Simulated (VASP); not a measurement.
# Li4Br3Cl (P1) in VASP: relaxation of volume and atoms at fixed shape with PBEsol

Aim: the relaxation of volume and atoms at fixed shape of Li4Br3Cl with PBEsol.

Program: VASP 6.6.1. These are calculated values, not measurements. Logs are shortened: lines on timing, memory, paths and dates and some standing lists are left out, and cuts for length are marked.

**1. The cell of the first run**

The typed cell holds 64 atoms: a = 10.650 Å, b = 10.650 Å, c = 10.650 Å, α = 90.00°, β = 90.00°, γ = 90.00°.

**2. Relaxation of volume and atoms at fixed shape, PBEsol**

Input file INCAR:

```
SYSTEM = Li4Br3Cl
  PREC = Accurate
  ENCUT = 600
  EDIFF = 1E-6
  ISMEAR = -1
  SIGMA = 0.05
  LREAL = Auto
  LASPH = .True.
  NELM = 60
  ALGO = Normal
  ISIF = 8
  LWAVE = .False.
  LCHARG = .False.
  GGA = PS
  IBRION = 2
  NSW = 100
  EDIFFG = -0.03
  ISYM = 0
  LUSENCCL = .False.
```

Input file KPOINTS:

```
Automatic mesh
0
Gamma
  1 1 1
  0.25 0.25 0.25
```

Input file POSCAR:

```
Li4Br3Cl
1.0
   10.6501480000      0.0000000000      0.0000000000
    0.0000000000     10.6501480000      0.0000000000
    0.0000000000      0.0000000000     10.6501480000
Br Cl Li
24 8 32
Direct
    0.2513730000      0.9980040000      0.0000690000
    0.2498130000      0.9986020000      0.5014980000
    0.2507450000      0.5014470000      0.9972420000
    0.2475790000      0.5025670000      0.5042880000
    0.7491440000      0.9976740000      0.0006410000
    0.7543690000      0.9980610000      0.4992800000
    0.7516360000      0.4987210000      0.9982780000
    0.7505940000      0.5003850000      0.4986640000
    0.0018830000      0.2507600000      0.0019620000
    0.9987700000      0.2536150000      0.4980350000
    0.9982990000      0.7499740000      0.0023330000
    0.9988650000      0.7484240000      0.4985640000
    0.9989750000      0.9994290000      0.7487260000
    0.5011670000      0.0011920000      0.2494850000
    0.4977780000      0.0011720000      0.7504920000
    0.4991540000      0.5049840000      0.2481400000
    0.4990810000      0.4979050000      0.7494990000
    0.2499540000      0.2484010000      0.2497010000
    0.2498590000      0.7492540000      0.2504480000
    0.2484770000      0.7484390000      0.7522270000
    0.7489710000      0.2489730000      0.2511440000
    0.7483600000      0.2499340000      0.7524170000
    0.7503840000      0.7499610000      0.2509700000
    0.7525810000      0.7532920000      0.7516050000
    0.5022200000      0.2485480000      0.9996120000
    0.4999680000      0.2486070000      0.5023900000
    0.4994290000      0.7508100000      0.9990170000
    0.4997610000      0.7500280000      0.5012910000
    0.0022150000      0.9997740000      0.2518770000
    0.9999610000      0.4999630000      0.2515890000
    0.0001960000      0.5020950000      0.7509410000
    0.2516150000      0.2464100000      0.7498680000
    0.0012130000      0.0000210000      0.0012620000
    0.9977630000      0.0026030000      0.5008800000
    0.0012900000      0.4979420000      0.0004060000
    0.0030850000      0.5017910000      0.5000340000
    0.4991330000      0.0011560000      0.9993280000
    0.5025630000      0.9997000000      0.4991290000
    0.4975930000      0.5022820000      0.0009920000
    0.5015320000      0.5015390000      0.4976740000
    0.2521980000      0.2523620000      0.0000780000
    0.2492470000      0.2476710000      0.4993480000
    0.2482280000      0.7516120000      0.0008460000
    0.2518910000      0.7493650000      0.5017330000
    0.7523460000      0.2490620000      0.0033150000
    0.7494450000      0.2508590000      0.5019330000
    0.7504230000      0.7507590000      0.0026340000
    0.7490740000      0.7499500000      0.5006150000
    0.2499990000      0.9974840000      0.2485430000
    0.2457860000      0.9999610000      0.7499710000
    0.2507830000      0.4989680000      0.2486100000
    0.2479210000      0.4977760000      0.7503610000
    0.7504240000      0.0040150000      0.2500050000
    0.7484580000      0.0015300000      0.7490860000
    0.7504470000      0.5025230000      0.2507260000
    0.7494920000      0.5045040000      0.7472690000
    0.0011880000      0.2492830000      0.2525050000
    0.0008420000      0.2459250000      0.7518840000
    0.0023040000      0.7478470000      0.2506190000
    0.0004520000      0.7492020000      0.7490050000
    0.4984700000      0.2489870000      0.2529170000
    0.4996760000      0.2513100000      0.7501060000
    0.4970790000      0.7490030000      0.2479910000
    0.5025950000      0.7487910000      0.7521310000
```

Potentials or basis: VASP PAW PBE potentials, release 64 (Br, Cl, Li_sv).

Started as:

```
$ cat potpaw_PBE.64/Br/POTCAR potpaw_PBE.64/Cl/POTCAR potpaw_PBE.64/Li_sv/POTCAR > POTCAR
$ mpirun -np 1 vasp_std > vasp.out
```

OUTCAR:

```text
SYSTEM = Li4Br3Cl
   PREC = Accurate
   ENCUT = 600
   EDIFF = 1E-6
   ISMEAR = -1
   LREAL = Auto
   LASPH = .True.
   NELM = 60
   ISIF = 8
   GGA = PS
   IBRION = 2
   NSW = 100
   EDIFFG = -0.03
   ISYM = 0

 ion  position               nearest neighbor table
   1  0.251  0.998  0.000-  43 2.62  37 2.64  49 2.65  50 2.66  33 2.66
   2  0.250  0.999  0.501-  50 2.65  42 2.65  44 2.65  34 2.68  38 2.69  49 2.69
   3  0.251  0.501  0.997-  39 2.63  52 2.63  41 2.65  35 2.66  43 2.66  51 2.68
   4  0.248  0.503  0.504-  36 2.60  52 2.62  44 2.63
   5  0.749  0.998  0.001-  47 2.63  53 2.66  37 2.66  45 2.68  54 2.68  33 2.68
   6  0.754  0.998  0.499-  34 2.59  48 2.64  53 2.66  54 2.66  38 2.68  46 2.69
   7  0.752  0.499  0.998-  35 2.66  45 2.66  56 2.67  47 2.68  55 2.69
   8  0.751  0.500  0.499-  55 2.64  56 2.65  40 2.65  46 2.66  48 2.66  36 2.69
   9  0.002  0.251  0.002-  35 2.63  45 2.66  58 2.66  41 2.67  57 2.67  33 2.67
  10  0.999  0.254  0.498-  57 2.62  36 2.64  46 2.66  42 2.67  34 2.67
  11  0.998  0.750  0.002-  47 2.64  59 2.64  43 2.66  33 2.66  35 2.68  60 2.70
  12  0.999  0.748  0.499-  36 2.63  59 2.64  48 2.66  60 2.67  44 2.69
  13  0.999  0.999  0.749-  58 2.63  50 2.63  34 2.64  60 2.67  54 2.67  33 2.69
  14  0.501  0.001  0.249-  61 2.64  53 2.65  38 2.66  37 2.66  49 2.68  63 2.69
  15  0.498  0.001  0.750-  37 2.65  62 2.66  54 2.67  38 2.68  50 2.68  64 2.69
  16  0.499  0.505  0.248-  63 2.60  39 2.63  51 2.65  40 2.66  55 2.68
  17  0.499  0.498  0.749-  62 2.63  56 2.67  64 2.67  52 2.67  39 2.68  40 2.68
[... 33 lines left out ...]
  51  0.251  0.499  0.249-  16 2.65  19 2.67  18 2.67   3 2.68
  52  0.248  0.498  0.750-   4 2.62   3 2.63  20 2.67  17 2.67
  53  0.750  0.004  0.250-  21 2.61  14 2.65   6 2.66   5 2.66
  54  0.748  0.002  0.749-  24 2.64  22 2.65   6 2.66  13 2.67  15 2.67   5 2.68
  55  0.750  0.503  0.251-  23 2.64   8 2.64  16 2.68   7 2.69
  56  0.749  0.505  0.747-   8 2.65  24 2.65  17 2.67   7 2.67
  57  0.001  0.249  0.253-  10 2.62  18 2.65   9 2.67  21 2.69
  58  0.001  0.246  0.752-  13 2.63   9 2.66  22 2.69
  59  0.002  0.748  0.251-  19 2.64  12 2.64  11 2.64  23 2.68
  60  0.000  0.749  0.749-  31 2.63  24 2.64  20 2.64  13 2.67  12 2.67  11 2.70
  61  0.498  0.249  0.253-  14 2.64  18 2.65  21 2.67
  62  0.500  0.251  0.750-  17 2.63  22 2.65  15 2.66
  63  0.497  0.749  0.248-  16 2.60  19 2.63  14 2.69  23 2.70
  64  0.503  0.749  0.752-  27 2.63  24 2.66  17 2.67  15 2.69

IMPORTANT INFORMATION: All symmetrisations will be switched off!
NOSYMM: (Re-)initialisation of all symmetry stuff for point group C_1.

----------------------------------------------------------------------------------------

                                     Primitive cell

  volume of cell :    1208.0000

  direct lattice vectors                    reciprocal lattice vectors
    10.650148000  0.000000000  0.000000000     0.093895409  0.000000000  0.000000000
     0.000000000 10.650148000  0.000000000     0.000000000  0.093895409  0.000000000
     0.000000000  0.000000000 10.650148000     0.000000000  0.000000000  0.093895409

  length of vectors
    10.650148000 10.650148000 10.650148000     0.093895409  0.093895409  0.093895409

  position of ions in fractional coordinates (direct lattice)
     0.251373000  0.998004000  0.000069000
     0.249813000  0.998602000  0.501498000
     0.250745000  0.501447000  0.997242000
     0.247579000  0.502567000  0.504288000
     0.749144000  0.997674000  0.000641000
     0.754369000  0.998061000  0.499280000
[... 56 lines left out ...]
     0.497079000  0.749003000  0.247991000
     0.502595000  0.748791000  0.752131000

  ion indices of the primitive-cell ions
   primitive index   ion index
                 1           1
                 2           2
                 3           3
                 4           4
                 5           5
                 6           6
[... 56 lines left out ...]
                63          63
                64          64

----------------------------------------------------------------------------------------

 KPOINTS: Automatic mesh

Automatic generation of k-mesh.
 Grid dimensions read from file:
 generate k-points for:    1    1    1

 Generating k-lattice:
[... 24 lines left out ...]
   number of dos      NEDOS =    301   number of ions     NIONS =     64
   total plane-waves  NPLWV = 729000
   dimension x,y,z NGX =    90 NGY =   90 NGZ =   90
   dimension x,y,z NGXF=   180 NGYF=  180 NGZF=  180
   ions per type =              24   8  32
   NGX,Y,Z   is equivalent  to a cutoff of  14.05, 14.05, 14.05 a.u.
   NGXF,Y,Z  is equivalent  to a cutoff of  28.10, 28.10, 28.10 a.u.
 SYSTEM =  Li4Br3Cl
   PREC   = accura    normal or accurate (medium, high low for compatibility)
   ISTART =      0    job   : 0-new  1-cont  2-samecut
   ICHARG =      2    charge: 1-file 2-atom 10-const
   ISPIN  =      1    spin polarized calculation?
   LNONCOLLINEAR =      F non collinear calculations
   LSORBIT =      F    spin-orbit coupling
   LASPH  =      T    aspherical Exc in radial PAW
   ENCUT  =  600.0 eV  44.10 Ry    6.64 a.u.  21.27 21.27 21.27*2*pi/ulx,y,z
   NELM   =     60;   NELMIN=  2; NELMDL= -5     # of ELM steps
   EDIFF  = 0.1E-05   stopping-criterion for ELM
   LREAL  =      T    real-space projection
   EDIFFG = -.3E-01   stopping-criterion for IOM
   NSW    =    100    number of steps for IOM
   IBRION =      2    ionic relax: 0-MD 1-quasi-New 2-CG
   NFREE  =      1    steps in history (QN), initial steepest desc. (CG)
   ISIF   =      8    stress and relaxation
   ISYM   =      0    0-nonsym 1-usesym 2-fastsym
   POTIM  = 0.5000    time-step for ionic-motion
   TEBEG  =    0.0;   TEEND  =   0.0 temperature during run
   PSTRESS=    0.0 pullay stress
   NELECT =     320.0000    total number of electrons
   NUPDOWN=      -1.0000    fix difference up-down
   EMIN   =  10.00;   EMAX   =-10.00  energy-range for DOS
   EFERMI =   0.00;   METHOD = LEGACY
   ISMEAR =    -1;   SIGMA  =   0.05  broadening in eV -4-tet -1-fermi 0-gaus
   EFERMI_NEDOS =   21; number of points for ismear=-14 and -15
   IALGO  =     38    algorithm
   IMIX   =      4    mixing-type and parameters
     AMIX     =   0.40;   BMIX     =  1.00
     AMIX_MAG =   1.60;   BMIX_MAG =  1.00
  volume/ion in A,a.u.               =      18.87       127.37
  Fermi-wavevector in a.u.,A,eV,Ry     =   1.051403  1.986863 15.040535  1.105448
  Thomas-Fermi vector in A             =   2.186445
   LORBIT       =      0    0 simple, 1 ext, 2 COOP (PROOUT), +10 PAW based schemes
   GGA     = PS    functional components
   LHFCALC =     F    Hartree Fock is set to
   AEXX    =    0.0000 exact exchange contribution
   IVDW    =     0    specifies the selected vdW correction
   LEPSILON=     F    determine dielectric tensor
   LRPA    =     F    only Hartree local field effects (RPA)
 conjugate gradient relaxation of ions
 non-spin polarized calculation
  energy-cutoff  :      600.00
  volume of cell :     1208.00
 maximum number of plane-waves:     40300
 NGX is ok and might be reduce to    90

--------------------------------------- Ionic step        1  -------------------------------------------

 number of electron     319.9999993 magnetization

 Free energy of the ion-electron system (eV)
  ---------------------------------------------------
  ext. energy  EPLUGINS =         0.00000000
  ---------------------------------------------------
  free energy    TOTEN  =      -226.87462993 eV

  energy without entropy =     -226.87462993  energy(sigma->0) =     -226.87462993

------------------------ aborting loop because EDIFF is reached ----------------------------------------

  FORCE on cell =-STRESS in cart. coord.  units (eV):
  Direction    XX          YY          ZZ          XY          YZ          ZX
  --------------------------------------------------------------------------------------
  -------------------------------------------------------------------------------------
  Total        0.9081170      1.0220919      0.8775768     -0.0411720     -0.0140151      0.0449333
  in kB        1.2044408      1.3556064      1.1639351     -0.0546067     -0.0185883      0.0595953
  external PRESSURE =       1.2413275 kB  Pullay stress =       0.0000000 kB
[... 275 lines left out ...]
  FREE ENERGIE OF THE ION-ELECTRON SYSTEM (eV)
  ---------------------------------------------------
  free  energy   TOTEN  =      -227.0265920144 eV

  energy  without entropy=     -227.0265920143  energy(sigma->0) =     -227.02659201

[... ionic steps 4 to 8 ...]

--------------------------------------- Ionic step        9  -------------------------------------------

 number of electron     319.9999939 magnetization

------------------------ aborting loop because EDIFF is reached ----------------------------------------
[... 191 lines left out ...]
--------------------------------------- Ionic step       11  -------------------------------------------

 number of electron     319.9999929 magnetization

 Free energy of the ion-electron system (eV)
  ---------------------------------------------------
  ext. energy  EPLUGINS =         0.00000000
  ---------------------------------------------------
  free energy    TOTEN  =      -227.15176363 eV

  energy without entropy =     -227.15176363  energy(sigma->0) =     -227.15176363

 E-fermi :   2.0298     XC(G=0):  -8.8476

 val. band max:        0.7087821858   @ k =  -0.2500  -0.2500   0.2500
 cond. band min:       6.4237124310   @ k =   0.2500   0.2500   0.2500
 fundamental gap:      5.7149302452
 Fermi energy:         2.0297759592

 k-point     1 :       0.2500    0.2500    0.2500
  band No.  band energies     occupation
      1     -42.8223      2.00000
      2     -42.8157      2.00000
      3     -42.8096      2.00000
      4     -42.8091      2.00000
      5     -42.8080      2.00000
      6     -42.8053      2.00000
[... 689 lines left out ...]
    171       7.4292      0.00000
    172       7.4402      0.00000
 [bands above 172 left out]

------------------------ aborting loop because EDIFF is reached ----------------------------------------

  FORCE on cell =-STRESS in cart. coord.  units (eV):
  Direction    XX          YY          ZZ          XY          YZ          ZX
  --------------------------------------------------------------------------------------
  -------------------------------------------------------------------------------------
  Total       -0.5036615     -0.0071248     -0.0120497      0.0216610      0.0001284     -0.0031409
  in kB       -0.6658450     -0.0094191     -0.0159298      0.0286360      0.0001697     -0.0041522
  external PRESSURE =      -0.2303980 kB  Pullay stress =       0.0000000 kB
[... 79 lines left out ...]
  FREE ENERGIE OF THE ION-ELECTRON SYSTEM (eV)
  ---------------------------------------------------
  free  energy   TOTEN  =      -227.1517636265 eV

  energy  without entropy=     -227.1517636265  energy(sigma->0) =     -227.15176363

 reached required accuracy - stopping structural energy minimisation
```

Run time: 26 min. Hardware: 1 × NVIDIA H100 80GB with 1 thread of AMD EPYC 7R13 (Zen 3), shared host; peak memory 2.4 GiB.

Results:

- Free energy: -227.1518 eV
- Relaxed volume: 18.94 Å³/atom
- Relaxed cell: a = 10.662 Å, b = 10.662 Å, c = 10.662 Å, α = 90.00°, β = 90.00°, γ = 90.00°
- Space group after relaxing (to 0.1 Å): Pm (No. 6)
- Energy gained by relaxing: 4.3 meV/atom
- Ionic steps: 11
- Pressure after relaxing: 0.0 GPa
- Largest force after relaxing: 0.024 eV/Å
- Band gap on the k mesh: 5.71 eV

Forces on the atoms (eV/Å):
```
Br  -0.010 -0.003  0.003
Br  -0.003 -0.002  0.000
Br   0.004  0.001  0.012
Br   0.002  0.008 -0.008
Br   0.005 -0.002 -0.005
Br   0.004 -0.005  0.008
Br  -0.003 -0.003 -0.001
Br  -0.014 -0.010  0.002
Br   0.005 -0.005 -0.002
Br  -0.004  0.002 -0.008
Br   0.001  0.002  0.001
Br  -0.004 -0.004  0.000
Br   0.002  0.014 -0.001
Br   0.004  0.009  0.012
Br   0.005 -0.010 -0.004
Br  -0.011 -0.004  0.005
Br   0.007  0.011 -0.005
Br   0.011  0.015 -0.007
Br   0.003  0.004 -0.005
Br  -0.003 -0.001  0.005
Br  -0.015 -0.002  0.000
Br   0.003 -0.012 -0.008
Br  -0.008 -0.006 -0.001
Br  -0.002 -0.001 -0.003
Cl   0.006  0.008  0.009
Cl  -0.001  0.009 -0.004
Cl  -0.006 -0.004  0.000
Cl   0.000 -0.004 -0.002
Cl   0.010  0.000 -0.002
Cl   0.006 -0.009  0.003
Cl  -0.003 -0.006  0.003
Cl  -0.001 -0.006  0.001
Li  -0.001  0.000 -0.014
Li  -0.009 -0.006  0.016
Li   0.004  0.004  0.010
Li   0.002 -0.001 -0.008
Li  -0.003 -0.002 -0.001
Li   0.004  0.001  0.004
Li  -0.006 -0.007  0.012
Li   0.002 -0.005 -0.002
Li  -0.005  0.003  0.012
Li   0.006  0.005 -0.009
Li   0.019 -0.001 -0.004
Li   0.005  0.001 -0.006
Li  -0.023  0.000 -0.007
Li  -0.011  0.000 -0.001
Li  -0.014  0.007 -0.006
Li  -0.008  0.005  0.005
Li  -0.006  0.001 -0.001
Li  -0.006 -0.007  0.004
Li  -0.004  0.005 -0.001
Li   0.009  0.019  0.002
Li   0.005  0.003  0.002
Li   0.020 -0.006  0.001
Li   0.005 -0.006  0.008
Li   0.010 -0.004  0.000
Li  -0.002  0.010  0.001
Li  -0.010 -0.008 -0.006
Li   0.008 -0.008  0.000
Li   0.002  0.017 -0.003
Li   0.000  0.005 -0.004
Li   0.015  0.001  0.001
Li  -0.004 -0.010  0.003
Li   0.001  0.000 -0.004
```

The path:
| step | energy change (eV) | largest force (eV/Å) | pressure (GPa) | volume (Å³) |
| --- | --- | --- | --- | --- |
| 1 | 0.0000 | 0.2474 | 0.12 | 1208.00 |
| 2 | -0.0493 | 0.2226 | 0.05 | 1210.56 |
| 3 | -0.1520 | 0.1613 | -0.17 | 1218.26 |
| 4 | -0.1635 | 0.1914 | -0.54 | 1233.75 |
| 5 | -0.1894 | 0.1091 | -0.38 | 1226.79 |
| 6 | -0.2347 | 0.1036 | -0.02 | 1211.83 |
| 7 | -0.2400 | 0.1135 | 0.16 | 1204.31 |
| 8 | -0.2627 | 0.0642 | 0.10 | 1206.60 |
| 9 | -0.2739 | 0.0339 | 0.04 | 1209.35 |
| 10 | -0.2742 | 0.0355 | 0.03 | 1209.79 |
| 11 | -0.2771 | 0.0240 | -0.02 | 1211.93 |

Final structure:
```xyz
64
Lattice="10.6617 0.0000 0.0000 0.0000 10.6617 0.0000 0.0000 0.0000 10.6617" Properties=species:S:1:pos:R:3 pbc="T T T"
Br    2.6803    0.0110    0.0019
Br    2.6796    0.0099    5.3345
Br    2.6670    5.3177   10.6514
Br    2.6693    5.3151    5.3444
Br    7.9845    0.0045    0.0154
Br    7.9839    0.0061    5.3226
Br    7.9971    5.3338    0.0034
Br    8.0010    5.3361    5.3334
Br    0.0138    2.6787    0.0060
Br    0.0166    2.6782    5.3409
Br    0.0023    7.9835    0.0155
Br    0.0049    7.9883    5.3250
Br    0.0078    0.0064    8.0020
Br    5.3293   10.6612    2.6642
Br    5.3170    0.0150    8.0000
Br    5.3363    5.3306    2.6650
Br    5.3155    5.3161    7.9989
Br    2.6668    2.6602    2.6716
Br    2.6666    7.9921    2.6701
Br    2.6788    7.9828    7.9993
Br    8.0023    2.6721    2.6724
Br    7.9830    2.6847    8.0052
Br    7.9986    8.0012    2.6704
Br    7.9838    7.9888    8.0028
Cl    5.3173    2.6622   10.6429
Cl    5.3182    2.6622    5.3513
Cl    5.3324    7.9952    0.0032
Cl    5.3313    7.9965    5.3360
Cl   10.6608    0.0050    2.6701
Cl    0.0014    5.3340    2.6682
Cl    0.0162    5.3166    7.9994
Cl    2.6812    2.6797    7.9995
Li    0.0026   10.6613    0.0973
Li    0.0064    0.0053    5.2417
Li    0.0001    5.3273    0.0177
Li    0.0026    5.3341    5.3138
Li    5.3335    0.0171    0.0154
Li    5.3297   10.6595    5.3171
Li    5.3337    5.3435   10.6583
Li    5.3320    5.3457    5.3306
Li    2.8030    2.6638   10.5806
Li    2.7886    2.6609    5.4181
Li    2.7816    7.9959   10.6518
Li    2.7984    7.9932    5.3558
Li    7.8787    2.6686   10.6575
Li    7.8642    2.6690    5.3572
Li    7.8719    7.9965    0.0073
Li    7.8666    7.9990    5.3387
Li    2.5595    0.0105    2.6686
Li    2.6302    0.0816    7.9975
Li    2.5412    5.3085    2.6672
Li    2.5535    5.2391    7.9968
Li    8.1060    0.0082    2.6683
Li    8.0211    0.0258    7.9989
Li    8.1245    5.3375    2.6639
Li    8.1005    5.3226    7.9983
Li    0.0182    2.6778    2.6725
Li    0.0820    2.7388    8.0060
Li    0.0003    7.9605    2.6716
Li    0.0171    7.8968    8.0009
Li    5.3175    2.6666    2.6860
Li    5.2492    2.6786    8.0029
Li    5.3308    7.9993    2.6532
Li    5.3171    7.9806    8.0101
```

Levels at points of the mesh, in eV from the valence-band top:
| k point | band 158 | band 159 | band 160 | band 161 | band 162 | band 163 |
| --- | --- | --- | --- | --- | --- | --- |
| (0.25, 0.25, 0.25) | -0.13 | -0.03 | 0.00 | 5.71 | 5.83 | 6.21 |

Caveat: the cutoff is under 1.25 times the usual one of these potentials, so pressure, stress and relaxed cells hold a basis-set (Pulay) error; the PAW data sets were made with another functional, which shifts forces and pressure a little; a shifted mesh leaves out Γ, where band edges can lie. A k mesh can miss the band edges.
